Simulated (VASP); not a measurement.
The system is Zn2Pb.

```xyz
6
Lattice="3.0664 0.0000 0.0000 -1.5332 2.6556 0.0000 0.0000 0.0000 14.8986" Properties=species:S:1:pos:R:3 pbc="T T T"
Zn    0.0000    0.0000   10.6207
Zn    0.0000    0.0000    4.2780
Zn    0.0000    1.7704    6.3922
Zn    1.5332    0.8852    8.5064
Pb    0.0000    1.7704   13.2969
Pb    1.5332    0.8852    1.6017
```

The cell was generated, and may not be a known phase.

| Item | Value |
| --- | --- |
| Program | VASP 6.6.1 |
| Task | relaxation of cell and atoms |
| Functional | PBE |
| Potentials or basis | VASP PAW PBE potentials, release 64 (Zn, Pb_d) |
| Cutoff | 600 eV |
| k mesh | 6 × 6 × 2 |
| Occupations | gaussian, width 0.1 eV |
| Spin | no spin polarisation |

At the start: pressure 5.2 GPa; volume 20.22 Å³/atom.

Task: Where does the relaxation end?

Result: Over 12 steps the energy falls by 75.7 meV/atom and the volume is 22.31 Å³/atom (+10.4 %); space group P-3m1 (No. 164, to 0.1 Å) before and after.

Step by step:
```tsv
step	energy change (eV)	largest force (eV/Å)	pressure (GPa)	volume (Å³)
1	0.0000	0.3409	5.19	121.32
2	-0.3473	0.3714	-0.67	133.01
3	-0.3480	0.3699	-0.80	133.55
4	-0.3775	0.3060	-0.31	131.94
5	-0.3974	0.2459	0.98	128.95
6	-0.4191	0.2294	0.52	130.42
7	-0.4399	0.2036	-0.21	133.47
8	-0.4411	0.1989	-0.42	134.33
9	-0.4516	0.0911	-0.02	133.43
10	-0.4524	0.0825	0.17	133.08
11	-0.4540	0.0403	-0.06	133.85
12	-0.4540	0.0384	-0.07	133.89
```

Final structure:
```
Zn Pb
1.0
     3.31987    0.00000    0.00000
    -1.65994    2.87509    0.00000
     0.00000    0.00000   14.02712
Zn Pb
4 2
Direct
  0.00000 0.00000 0.70070
  0.00000 0.00000 0.29930
  0.33333 0.66667 0.43147
  0.66667 0.33333 0.56853
  0.33333 0.66667 0.88036
  0.66667 0.33333 0.11964
```

Caveat: the k points lie up to 0.36 Å⁻¹ apart in the final cell, too coarse for converged energies and pressures of a metal.

Timing: the PBE cell relaxation behind this (6 atoms in its input) took 7.7 min (wall time) on one MPI rank of AMD EPYC 9R45 (Zen 5). The command was `mpirun -np 1 vasp_std > vasp.out`. The host was shared, so the time is rough.
